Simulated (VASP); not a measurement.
# V (Im-3m) in VASP: relaxation of cell and atoms with PBE

Aim: the relaxation of cell and atoms of V with PBE.

All numbers are computed with VASP 6.6.1; they aren't measurements. Logs are shortened: lines on timing, memory, paths and dates and some standing lists are left out, and cuts for length are marked.

**1. The cell of the first run**

The structure is cubic, space group Im-3m (No. 229). Conventional cell: a = 3.029 Å, b = 3.029 Å, c = 3.029 Å, α = 90.00°, β = 90.00°, γ = 90.00°. Within 3.5 Å of V (site symmetry m-3m) lie 14 V at 2.62 to 3.03 Å.

**2. Relaxation of cell and atoms, PBE**

Contents of INCAR:

```
SYSTEM = V
PREC = Accurate
ENCUT = 500
EDIFF = 1E-7
ISMEAR = 0
SIGMA = 0.1
LREAL = .FALSE.
LASPH = .TRUE.
NELM = 120
ALGO = Normal
ISIF = 3
LWAVE = .FALSE.
LCHARG = .FALSE.
GGA = PE
IBRION = 2
NSW = 100
EDIFFG = -0.002
GGA_COMPAT = .FALSE.
NELMIN = 4
```

Contents of KPOINTS:

```
Automatic mesh
0
G
  20 20 20
  0 0 0
```

Contents of POSCAR:

```
V
1.0
   -1.5143500000      1.5143500000      1.5143500000
    1.5143500000     -1.5143500000      1.5143500000
    1.5143500000      1.5143500000     -1.5143500000
V
1
Direct
    0.0000000000      0.0000000000      0.0000000000
```

Potentials or basis: VASP PAW PBE potentials, release 64 (V_sv).

The run is started by

```bash
> cat potpaw_PBE.64/V_sv/POTCAR > POTCAR
> mpirun -np 1 vasp_std > vasp.out
```

OUTCAR:

```text
SYSTEM = V
   PREC = Accurate
   ENCUT = 500
   EDIFF = 1E-7
   ISMEAR = 0
   LREAL = .FALSE.
   LASPH = .TRUE.
   NELM = 120
   ISIF = 3
   GGA = PE
   IBRION = 2
   NSW = 100
   EDIFFG = -0.002
   NELMIN = 4

 ion  position               nearest neighbor table
   1  0.000  0.000  0.000-

  LATTYP: Found a body centered cubic cell.
 ALAT       =     3.0287000000

  Lattice vectors:

 A1 = (  -1.5143500000,   1.5143500000,   1.5143500000)
 A2 = (   1.5143500000,  -1.5143500000,   1.5143500000)
 A3 = (   1.5143500000,   1.5143500000,  -1.5143500000)

Analysis of symmetry for initial positions (statically):
=====================================================================
 Subroutine PRICEL returns:
 Original cell was already a primitive cell.

 Routine SETGRP: Setting up the symmetry group for a
 body centered cubic supercell.

 Subroutine GETGRP returns: Found 48 space group operations
 (whereof 48 operations were pure point group operations)
 out of a pool of 48 trial point group operations.

The static configuration has the point symmetry O_h .

Analysis of symmetry for dynamics (positions and initial velocities):
=====================================================================
 Subroutine PRICEL returns:
 Original cell was already a primitive cell.

 Routine SETGRP: Setting up the symmetry group for a
 body centered cubic supercell.

 Subroutine GETGRP returns: Found 48 space group operations
 (whereof 48 operations were pure point group operations)
 out of a pool of 48 trial point group operations.

The dynamic configuration has the point symmetry O_h .

 Subroutine INISYM returns: Found 48 space group operations
 (whereof 48 operations are pure point group operations),
 and found     1 'primitive' translations

----------------------------------------------------------------------------------------

                                     Primitive cell

  volume of cell :      13.8912

  direct lattice vectors                    reciprocal lattice vectors
    -1.514350000  1.514350000  1.514350000     0.000000000  0.330174662  0.330174662
     1.514350000 -1.514350000  1.514350000     0.330174662  0.000000000  0.330174662
     1.514350000  1.514350000 -1.514350000     0.330174662  0.330174662  0.000000000

  length of vectors
     2.622931140  2.622931140  2.622931140     0.466937486  0.466937486  0.466937486

  position of ions in fractional coordinates (direct lattice)
     0.000000000  0.000000000  0.000000000

  ion indices of the primitive-cell ions
   primitive index   ion index
                 1           1

----------------------------------------------------------------------------------------

 KPOINTS: Automatic mesh

Automatic generation of k-mesh.
 Grid dimensions read from file:
 generate k-points for:   20   20   20

 Generating k-lattice:

  Cartesian coordinates                     Fractional coordinates (reciprocal lattice)
     0.000000000  0.016508733  0.016508733     0.050000000  0.000000000  0.000000000
     0.016508733  0.000000000  0.016508733     0.000000000  0.050000000  0.000000000
     0.016508733  0.016508733  0.000000000     0.000000000  0.000000000  0.050000000

  Length of vectors
     0.023346874  0.023346874  0.023346874

  Shift w.r.t. Gamma in fractional coordinates (k-lattice)
     0.000000000  0.000000000  0.000000000

 Subroutine IBZKPT returns following result:
 ===========================================

 Found    256 irreducible k-points:

 Following reciprocal coordinates:
            Coordinates               Weight
  0.000000  0.000000  0.000000      1.000000
  0.050000  0.000000  0.000000     12.000000
  0.100000  0.000000  0.000000     12.000000
  0.150000  0.000000  0.000000     12.000000
  0.200000  0.000000  0.000000     12.000000
  0.250000  0.000000  0.000000     12.000000
[... 16 lines left out ...]
  0.200000  0.100000  0.000000     48.000000
  0.250000  0.100000 -0.000000     48.000000
 [... further k-points ...]
   k-points           NKPTS =    256   k-points in BZ     NKDIM =    256   number of bands    NBANDS=     10
   number of dos      NEDOS =    301   number of ions     NIONS =      1
   total plane-waves  NPLWV =   8000
   dimension x,y,z NGX =    20 NGY =   20 NGZ =   20
   dimension x,y,z NGXF=    40 NGYF=   40 NGZF=   40
   ions per type =               1
   NGX,Y,Z   is equivalent  to a cutoff of  12.68, 12.68, 12.68 a.u.
   NGXF,Y,Z  is equivalent  to a cutoff of  25.35, 25.35, 25.35 a.u.
 SYSTEM =  V
   PREC   = accura    normal or accurate (medium, high low for compatibility)
   ISTART =      0    job   : 0-new  1-cont  2-samecut
   ICHARG =      2    charge: 1-file 2-atom 10-const
   ISPIN  =      1    spin polarized calculation?
   LNONCOLLINEAR =      F non collinear calculations
   LSORBIT =      F    spin-orbit coupling
   LASPH  =      T    aspherical Exc in radial PAW
   ENCUT  =  500.0 eV  36.75 Ry    6.06 a.u.   4.78  4.78  4.78*2*pi/ulx,y,z
   NELM   =    120;   NELMIN=  4; NELMDL= -5     # of ELM steps
   EDIFF  = 0.1E-06   stopping-criterion for ELM
   LREAL  =      F    real-space projection
   EDIFFG = -.2E-02   stopping-criterion for IOM
   NSW    =    100    number of steps for IOM
   IBRION =      2    ionic relax: 0-MD 1-quasi-New 2-CG
   NFREE  =      1    steps in history (QN), initial steepest desc. (CG)
   ISIF   =      3    stress and relaxation
   ISYM   =      2    0-nonsym 1-usesym 2-fastsym
   POTIM  = 0.5000    time-step for ionic-motion
   TEBEG  =    0.0;   TEEND  =   0.0 temperature during run
   PSTRESS=    0.0 pullay stress
   NELECT =      13.0000    total number of electrons
   NUPDOWN=      -1.0000    fix difference up-down
   EMIN   =  10.00;   EMAX   =-10.00  energy-range for DOS
   EFERMI =   0.00;   METHOD = LEGACY
   ISMEAR =     0;   SIGMA  =   0.10  broadening in eV -4-tet -1-fermi 0-gaus
   EFERMI_NEDOS =   21; number of points for ismear=-14 and -15
   IALGO  =     38    algorithm
   IMIX   =      4    mixing-type and parameters
     AMIX     =   0.40;   BMIX     =  1.00
     AMIX_MAG =   1.60;   BMIX_MAG =  1.00
  volume/ion in A,a.u.               =      13.89        93.74
  Fermi-wavevector in a.u.,A,eV,Ry     =   1.601313  3.026044 34.888125  2.564205
  Thomas-Fermi vector in A             =   2.698311
   LORBIT       =      0    0 simple, 1 ext, 2 COOP (PROOUT), +10 PAW based schemes
   GGA     = PE    functional components
   LHFCALC =     F    Hartree Fock is set to
   AEXX    =    0.0000 exact exchange contribution
   IVDW    =     0    specifies the selected vdW correction
   LEPSILON=     F    determine dielectric tensor
   LRPA    =     F    only Hartree local field effects (RPA)
 conjugate gradient relaxation of ions
 non-spin polarized calculation
 Gauss-broadening in eV      SIGMA  =   0.10
  energy-cutoff  :      500.00
  volume of cell :       13.89
 maximum number of plane-waves:       370
   NGX =  9   NGY =  9   NGZ =  9

--------------------------------------- Ionic step        1  -------------------------------------------

 number of electron      12.9999997 magnetization

 Free energy of the ion-electron system (eV)
  ---------------------------------------------------
  ext. energy  EPLUGINS =         0.00000000
  ---------------------------------------------------
  free energy    TOTEN  =        -8.98988226 eV

  energy without entropy =       -8.98082278  energy(sigma->0) =       -8.98535252

------------------------ aborting loop because EDIFF is reached ----------------------------------------

  FORCE on cell =-STRESS in cart. coord.  units (eV):
  Direction    XX          YY          ZZ          XY          YZ          ZX
  --------------------------------------------------------------------------------------
  -------------------------------------------------------------------------------------
  Total       -0.4637101     -0.4637101     -0.4637101     -0.0000000      0.0000000     -0.0000000
  in kB      -53.4833191    -53.4833191    -53.4833191     -0.0000000      0.0000000     -0.0000000
  external PRESSURE =     -53.4833191 kB  Pullay stress =       0.0000000 kB
[... 20 lines left out ...]
  energy  without entropy=       -8.9808227815  energy(sigma->0) =       -8.98535252

--------------------------------------- Ionic step        2  -------------------------------------------

 number of electron      13.0000001 magnetization

 E-fermi :  10.1724     XC(G=0): -13.1073

 val. band max:       10.1695462193   @ k =   0.3000   0.0000   0.0000
 cond. band min:      10.1839458008   @ k =  -0.4500   0.5000   0.1000
 fundamental gap:      0.0143995815
 Fermi energy:        10.1723622878

 k-point     1 :       0.0000    0.0000    0.0000
  band No.  band energies     occupation
      1     -53.5049      2.00000
      2     -26.7419      2.00000
      3     -26.7419      2.00000
      4     -26.7419      2.00000
      5       3.5126      2.00000
      6      10.5930      0.00000
      7      10.5930      0.00000
      8      10.5930      0.00000
      9      12.6975      0.00000
     10      12.6975      0.00000
[... 287 lines left out ...]
 k-point    24 :       0.2500    0.1000   -0.0000
  band No.  band energies     occupation
      1     -53.3469      2.00000
      2     -27.4233      2.00000
      3     -26.9597      2.00000
      4     -26.7811      2.00000
      5       6.5697      2.00000
      6       9.4746      2.00000
      7       9.8916      1.99993
      8      12.3039      0.00000
      9      13.0051      0.00000
     10      13.2856      0.00000

 [... further k-points ...]

------------------------ aborting loop because EDIFF is reached ----------------------------------------

  FORCE on cell =-STRESS in cart. coord.  units (eV):
  Direction    XX          YY          ZZ          XY          YZ          ZX
  --------------------------------------------------------------------------------------
  -------------------------------------------------------------------------------------
  Total        0.5987559      0.5987559      0.5987559      0.0000000     -0.0000000     -0.0000000
  in kB       73.9092668     73.9092668     73.9092668      0.0000000     -0.0000000     -0.0000000
  external PRESSURE =      73.9092668 kB  Pullay stress =       0.0000000 kB
[... 125 lines left out ...]
  energy  without entropy=       -8.9882585915  energy(sigma->0) =       -8.99265015

--------------------------------------- Ionic step        6  -------------------------------------------

 number of electron      12.9999990 magnetization

 Free energy of the ion-electron system (eV)
  ---------------------------------------------------
  ext. energy  EPLUGINS =         0.00000000
  ---------------------------------------------------
  free energy    TOTEN  =        -8.99704321 eV

  energy without entropy =       -8.98826355  energy(sigma->0) =       -8.99265338

 E-fermi :   9.7003     XC(G=0): -12.9038

 val. band max:        9.6992697922   @ k =  -0.3000   0.3000   0.1500
 cond. band min:       9.7031527166   @ k =   0.1000   0.0500   0.0500
 fundamental gap:      0.0038829244
 Fermi energy:         9.7003012764

 k-point     1 :       0.0000    0.0000    0.0000
  band No.  band energies     occupation
      1     -54.0196      2.00000
      2     -27.3207      2.00000
      3     -27.3207      2.00000
      4     -27.3207      2.00000
      5       3.1180      2.00000
      6      10.1135      0.00000
      7      10.1135      0.00000
      8      10.1135      0.00000
      9      12.1221      0.00000
     10      12.1221      0.00000
[... 287 lines left out ...]
 k-point    24 :       0.2500    0.1000   -0.0000
  band No.  band energies     occupation
      1     -53.8831      2.00000
      2     -27.9262      2.00000
      3     -27.5153      2.00000
      4     -27.3551      2.00000
      5       6.1269      2.00000
      6       9.0520      2.00000
      7       9.4266      1.99989
      8      11.7465      0.00000
      9      12.4080      0.00000
     10      12.6684      0.00000

 [... further k-points ...]

------------------------ aborting loop because EDIFF is reached ----------------------------------------

  FORCE on cell =-STRESS in cart. coord.  units (eV):
  Direction    XX          YY          ZZ          XY          YZ          ZX
  --------------------------------------------------------------------------------------
  -------------------------------------------------------------------------------------
  Total        0.0000307      0.0000307      0.0000307      0.0000000      0.0000000     -0.0000000
  in kB        0.0036544      0.0036544      0.0036544      0.0000000      0.0000000     -0.0000000
  external PRESSURE =       0.0036544 kB  Pullay stress =       0.0000000 kB
[... 16 lines left out ...]
  FREE ENERGIE OF THE ION-ELECTRON SYSTEM (eV)
  ---------------------------------------------------
  free  energy   TOTEN  =        -8.9970432061 eV

  energy  without entropy=       -8.9882635505  energy(sigma->0) =       -8.99265338

 reached required accuracy - stopping structural energy minimisation
```

It took 1.8 min on 1 thread of AMD EPYC (Zen 3), shared host; peak memory 0.13 GiB.

Results:

| Quantity | Value |
| --- | --- |
| Free energy | -8.9970 eV |
| Relaxed volume | 13.47 Å³/atom |
| Relaxed cell | a = 2.596 Å, b = 2.596 Å, c = 2.596 Å, α = 109.47°, β = 109.47°, γ = 109.47° |
| Space group after relaxing (to 0.1 Å) | Im-3m (No. 229) |
| Energy gained by relaxing | 7.2 meV/atom |
| Ionic steps | 6 |
| Pressure after relaxing | 0.0 GPa |
| Band gap on the k mesh | zero (an odd number of electrons rules out a gap without spin polarisation) |

The path:
```tsv
step	energy change (eV)	largest force (eV/Å)	pressure (GPa)	volume (Å³)
1	0.0000	0.0000	-5.35	13.89
2	0.0039	0.0000	7.39	12.98
3	-0.0072	0.0000	-0.04	13.48
4	-0.0072	0.0000	0.07	13.47
5	-0.0072	0.0000	-0.08	13.48
6	-0.0072	0.0000	0.00	13.47
```

Final structure:
```
CELL_PARAMETERS angstrom
-1.49899 1.49899 1.49899
1.49899 -1.49899 1.49899
1.49899 1.49899 -1.49899
ATOMIC_POSITIONS crystal
V 0.00000 0.00000 0.00000
```
